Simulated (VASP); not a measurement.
# NaH (Fm-3m) in VASP: notebook

NaH is run at these levels: PBE, PBEsol, LDA; tasks: single point.

All numbers are computed with VASP 6.6.1; they aren't measurements. Logs are shortened: lines on timing, memory, paths and dates and some standing lists are left out, and cuts for length are marked.

**1. The cell of the first run**

Symmetry: Fm-3m, No. 225, cubic system. The conventional cell has a = 4.795 Å, b = 4.795 Å, c = 4.795 Å, α = 90.00°, β = 90.00°, γ = 90.00°. Na (site symmetry m-3m) has 6 H at 2.40 Å within 3.2 Å. H (site symmetry m-3m) has 6 Na at 2.40 Å within 3.2 Å.

**2. Single point, PBE**

File INCAR:

```
PREC = Accurate
ENCUT = 500
EDIFF = 1E-6
ISMEAR = 0
SIGMA = 0.01
LREAL = F
LASPH = T
NELM = 120
ALGO = Normal
ISIF = 2
LWAVE = F
LCHARG = F
GGA = PE
NBANDS = 11
GGA_COMPAT = F
```

File KPOINTS:

```
Automatic mesh
0
Gamma
  4 4 4
```

File POSCAR:

```
NaH
1.0
    0.0000000000      2.3975116371      2.3975116371
    2.3975116371      0.0000000000      2.3975116371
    2.3975116371      2.3975116371      0.0000000000
Na H
1 1
Direct
    0.0000000000      0.0000000000      0.0000000000
    0.5000000000      0.5000000000      0.5000000000
```

Potentials or basis: VASP PAW PBE potentials, release 64 (Na_pv, H).

Command:

```
cat potpaw_PBE.64/Na_pv/POTCAR potpaw_PBE.64/H/POTCAR > POTCAR
mpirun -np 1 vasp_std > vasp.out
```

OUTCAR:

```text
PREC = Accurate
   ENCUT = 500
   EDIFF = 1E-6
   ISMEAR = 0
   LREAL = F
   LASPH = T
   NELM = 120
   ISIF = 2
   GGA = PE

 ion  position               nearest neighbor table
   1  0.000  0.000  0.000-
   2  0.500  0.500  0.500-

  LATTYP: Found a face centered cubic cell.
 ALAT       =     4.7950232742

  Lattice vectors:

 A1 = (   0.0000000000,   2.3975116371,   2.3975116371)
 A2 = (   2.3975116371,   0.0000000000,   2.3975116371)
 A3 = (   2.3975116371,   2.3975116371,   0.0000000000)

Analysis of symmetry for initial positions (statically):
=====================================================================
 Subroutine PRICEL returns:
 Original cell was already a primitive cell.

 Routine SETGRP: Setting up the symmetry group for a
 face centered cubic supercell.

 Subroutine GETGRP returns: Found 48 space group operations
 (whereof 48 operations were pure point group operations)
 out of a pool of 48 trial point group operations.

The static configuration has the point symmetry O_h .

Analysis of symmetry for dynamics (positions and initial velocities):
=====================================================================
 Subroutine PRICEL returns:
 Original cell was already a primitive cell.

 Routine SETGRP: Setting up the symmetry group for a
 face centered cubic supercell.

 Subroutine GETGRP returns: Found 48 space group operations
 (whereof 48 operations were pure point group operations)
 out of a pool of 48 trial point group operations.

The dynamic configuration has the point symmetry O_h .

 Subroutine INISYM returns: Found 48 space group operations
 (whereof 48 operations are pure point group operations),
 and found     1 'primitive' translations

----------------------------------------------------------------------------------------

                                     Primitive cell

  volume of cell :      27.5621

  direct lattice vectors                    reciprocal lattice vectors
     0.000000000  2.397511637  2.397511637    -0.208549561  0.208549561  0.208549561
     2.397511637  0.000000000  2.397511637     0.208549561 -0.208549561  0.208549561
     2.397511637  2.397511637  0.000000000     0.208549561  0.208549561 -0.208549561

  length of vectors
     3.390593473  3.390593473  3.390593473     0.361218436  0.361218436  0.361218436

  position of ions in fractional coordinates (direct lattice)
     0.000000000  0.000000000  0.000000000
     0.500000000  0.500000000  0.500000000

  ion indices of the primitive-cell ions
   primitive index   ion index
                 1           1
                 2           2

----------------------------------------------------------------------------------------

 KPOINTS: Automatic mesh

Automatic generation of k-mesh.
 Grid dimensions read from file:
 generate k-points for:    4    4    4

 Generating k-lattice:

  Cartesian coordinates                     Fractional coordinates (reciprocal lattice)
    -0.052137390  0.052137390  0.052137390     0.250000000  0.000000000  0.000000000
     0.052137390 -0.052137390  0.052137390     0.000000000  0.250000000  0.000000000
     0.052137390  0.052137390 -0.052137390     0.000000000  0.000000000  0.250000000

  Length of vectors
     0.090304609  0.090304609  0.090304609

  Shift w.r.t. Gamma in fractional coordinates (k-lattice)
     0.000000000  0.000000000  0.000000000

 Subroutine IBZKPT returns following result:
 ===========================================

 Found      8 irreducible k-points:

 Following reciprocal coordinates:
            Coordinates               Weight
  0.000000  0.000000  0.000000      1.000000
  0.250000  0.000000  0.000000      8.000000
  0.500000  0.000000  0.000000      4.000000
  0.250000  0.250000  0.000000      6.000000
  0.500000  0.250000  0.000000     24.000000
 -0.250000  0.250000  0.000000     12.000000
  0.500000  0.500000  0.000000      3.000000
 -0.250000  0.500000  0.250000      6.000000
   k-points           NKPTS =      8   k-points in BZ     NKDIM =      8   number of bands    NBANDS=     11
   number of dos      NEDOS =    301   number of ions     NIONS =      2
   total plane-waves  NPLWV =  21952
   dimension x,y,z NGX =    28 NGY =   28 NGZ =   28
   dimension x,y,z NGXF=    56 NGYF=   56 NGZF=   56
   ions per type =               1   1
   NGX,Y,Z   is equivalent  to a cutoff of  13.73, 13.73, 13.73 a.u.
   NGXF,Y,Z  is equivalent  to a cutoff of  27.46, 27.46, 27.46 a.u.
 SYSTEM =  unknown system
   PREC   = accura    normal or accurate (medium, high low for compatibility)
   ISTART =      0    job   : 0-new  1-cont  2-samecut
   ICHARG =      2    charge: 1-file 2-atom 10-const
   ISPIN  =      1    spin polarized calculation?
   LNONCOLLINEAR =      F non collinear calculations
   LSORBIT =      F    spin-orbit coupling
   LASPH  =      T    aspherical Exc in radial PAW
   ENCUT  =  500.0 eV  36.75 Ry    6.06 a.u.   6.18  6.18  6.18*2*pi/ulx,y,z
   NELM   =    120;   NELMIN=  2; NELMDL= -5     # of ELM steps
   EDIFF  = 0.1E-05   stopping-criterion for ELM
   LREAL  =      F    real-space projection
   EDIFFG = 0.1E-04   stopping-criterion for IOM
   NSW    =      0    number of steps for IOM
   IBRION =     -1    ionic relax: 0-MD 1-quasi-New 2-CG
   NFREE  =      0    steps in history (QN), initial steepest desc. (CG)
   ISIF   =      2    stress and relaxation
   ISYM   =      2    0-nonsym 1-usesym 2-fastsym
   POTIM  = 0.5000    time-step for ionic-motion
   TEBEG  =    0.0;   TEEND  =   0.0 temperature during run
   PSTRESS=    0.0 pullay stress
   NELECT =       8.0000    total number of electrons
   NUPDOWN=      -1.0000    fix difference up-down
   EMIN   =  10.00;   EMAX   =-10.00  energy-range for DOS
   EFERMI =   0.00;   METHOD = LEGACY
   ISMEAR =     0;   SIGMA  =   0.01  broadening in eV -4-tet -1-fermi 0-gaus
   EFERMI_NEDOS =   21; number of points for ismear=-14 and -15
   IALGO  =     38    algorithm
   IMIX   =      4    mixing-type and parameters
     AMIX     =   0.40;   BMIX     =  1.00
     AMIX_MAG =   1.60;   BMIX_MAG =  1.00
  volume/ion in A,a.u.               =      13.78        93.00
  Fermi-wavevector in a.u.,A,eV,Ry     =   1.083929  2.048328 15.985508  1.174902
  Thomas-Fermi vector in A             =   2.220007
   LORBIT       =      0    0 simple, 1 ext, 2 COOP (PROOUT), +10 PAW based schemes
   GGA     = PE    functional components
   LHFCALC =     F    Hartree Fock is set to
   AEXX    =    0.0000 exact exchange contribution
   IVDW    =     0    specifies the selected vdW correction
   LEPSILON=     F    determine dielectric tensor
   LRPA    =     F    only Hartree local field effects (RPA)
 non-spin polarized calculation
 Gauss-broadening in eV      SIGMA  =   0.01
  energy-cutoff  :      500.00
  volume of cell :       27.56
 maximum number of plane-waves:       725
 NGX is ok and might be reduce to    28
   NGX = 13   NGY = 13   NGZ = 13

 number of electron       7.9999992 magnetization

 Free energy of the ion-electron system (eV)
  ---------------------------------------------------
  ext. energy  EPLUGINS =         0.00000000
  ---------------------------------------------------
  free energy    TOTEN  =        -5.08617316 eV

  energy without entropy =       -5.08617316  energy(sigma->0) =       -5.08617316

 E-fermi :  -0.8891     XC(G=0):  -7.8490

 val. band max:       -1.0395076459   @ k =  -0.2500   0.5000   0.2500
 cond. band min:       2.7604906060   @ k =   0.5000   0.0000   0.0000
 fundamental gap:      3.7999982519
 Fermi energy:        -0.8891121563

 k-point     1 :       0.0000    0.0000    0.0000
  band No.  band energies     occupation
      1     -23.0997      2.00000
      2     -23.0997      2.00000
      3     -23.0997      2.00000
      4      -4.7231      2.00000
      5       9.5855      0.00000
      6      14.7378      0.00000
      7      14.7378      0.00000
      8      14.7378      0.00000
      9      15.6538      0.00000
     10      15.6538      0.00000
     11      15.6538      0.00000

 k-point     2 :       0.2500    0.0000    0.0000
  band No.  band energies     occupation
      1     -23.1508      2.00000
      2     -23.1057      2.00000
      3     -23.1057      2.00000
      4      -3.6724      2.00000
      5       6.2950      0.00000
      6      10.6474      0.00000
      7      13.1300      0.00000
      8      13.1300      0.00000
      9      16.6238      0.00000
     10      16.6238      0.00000
     11      18.0309      0.00000

 k-point     3 :       0.5000    0.0000    0.0000
  band No.  band energies     occupation
      1     -23.2010      2.00000
      2     -23.1118      2.00000
      3     -23.1118      2.00000
      4      -1.9068      2.00000
      5       2.7605      0.00000
      6       9.9041      0.00000
      7      12.4903      0.00000
      8      12.4903      0.00000
      9      15.5862      0.00000
     10      15.5862      0.00000
     11      18.1630      0.00000

 k-point     4 :       0.2500    0.2500    0.0000
  band No.  band energies     occupation
      1     -23.1477      2.00000
      2     -23.1168      2.00000
      3     -23.1168      2.00000
      4      -3.3558      2.00000
      5       6.5592      0.00000
      6      10.6920      0.00000
      7      11.0765      0.00000
      8      11.0765      0.00000
      9      13.9390      0.00000
     10      18.9350      0.00000
     11      21.5424      0.00000

 k-point     5 :       0.5000    0.2500    0.0000
  band No.  band energies     occupation
      1     -23.1813      2.00000
      2     -23.1372      2.00000
      3     -23.1229      2.00000
      4      -1.6762      2.00000
      5       4.0671      0.00000
      6       6.8259      0.00000
      7      10.6802      0.00000
      8      11.6351      0.00000
      9      16.0949      0.00000
     10      19.1714      0.00000
     11      19.5803      0.00000

 k-point     6 :      -0.2500    0.2500    0.0000
  band No.  band energies     occupation
      1     -23.1716      2.00000
      2     -23.1392      2.00000
      3     -23.1118      2.00000
      4      -2.2480      2.00000
      5       4.9053      0.00000
      6       6.4823      0.00000
      7      12.1518      0.00000
      8      12.6974      0.00000
      9      17.5854      0.00000
     10      17.9631      0.00000
     11      18.9917      0.00000

 k-point     7 :       0.5000    0.5000    0.0000
  band No.  band energies     occupation
      1     -23.1899      2.00000
      2     -23.1339      2.00000
      3     -23.1339      2.00000
      4      -1.2214      2.00000
      5       3.6449      0.00000
      6       9.0812      0.00000
      7       9.7795      0.00000
      8       9.7795      0.00000
      9      10.9709      0.00000
     10      23.0718      0.00000
     11      24.8591      0.00000

 k-point     8 :      -0.2500    0.5000    0.2500
  band No.  band energies     occupation
      1     -23.1619      2.00000
      2     -23.1619      2.00000
      3     -23.1362      2.00000
      4      -1.0395      2.00000
      5       5.0525      0.00000
      6       5.0525      0.00000
      7       7.4706      0.00000
      8      15.6133      0.00000
      9      16.9725      0.00000
     10      16.9725      0.00000
     11      18.5624      0.00000

------------------------ aborting loop because EDIFF is reached ----------------------------------------

  FORCE on cell =-STRESS in cart. coord.  units (eV):
  Direction    XX          YY          ZZ          XY          YZ          ZX
  --------------------------------------------------------------------------------------
  -------------------------------------------------------------------------------------
  Total        0.0834265      0.0834265      0.0834265      0.0000000      0.0000000     -0.0000000
  in kB        4.8495633      4.8495633      4.8495633      0.0000000      0.0000000     -0.0000000
  external PRESSURE =       4.8495633 kB  Pullay stress =       0.0000000 kB

 VOLUME and BASIS-vectors are now :
 -----------------------------------------------------------------------------
  energy-cutoff  :      500.00
  volume of cell :       27.56
      direct lattice vectors                 reciprocal lattice vectors
     0.000000000  2.397511637  2.397511637    -0.208549561  0.208549561  0.208549561
     2.397511637  0.000000000  2.397511637     0.208549561 -0.208549561  0.208549561
     2.397511637  2.397511637  0.000000000     0.208549561  0.208549561 -0.208549561

 POSITION                                       TOTAL-FORCE (eV/Angst)
 -----------------------------------------------------------------------------------
      0.00000      0.00000      0.00000        -0.000000      0.000000      0.000000
      2.39751      2.39751      2.39751         0.000000     -0.000000     -0.000000
 -----------------------------------------------------------------------------------
    total drift:                               -0.000000     -0.000000     -0.000000

  FREE ENERGIE OF THE ION-ELECTRON SYSTEM (eV)
  ---------------------------------------------------
  free  energy   TOTEN  =        -5.0861731583 eV

  energy  without entropy=       -5.0861731583  energy(sigma->0) =       -5.08617316
```

Wall time 3.9 s (1 thread of Intel Xeon Platinum 8259CL at 2.50GHz (Skylake/Cascade Lake), shared host); peak memory 0.14 GiB.

What came out:

```
Free energy            : -5.0862 eV
Pressure               : 0.5 GPa
Band gap on the k mesh : 3.80 eV (least direct gap 4.67 eV)
```

Caveat: the k points lie up to 0.57 Å⁻¹ apart.

(Continued in part 2 of 2.)
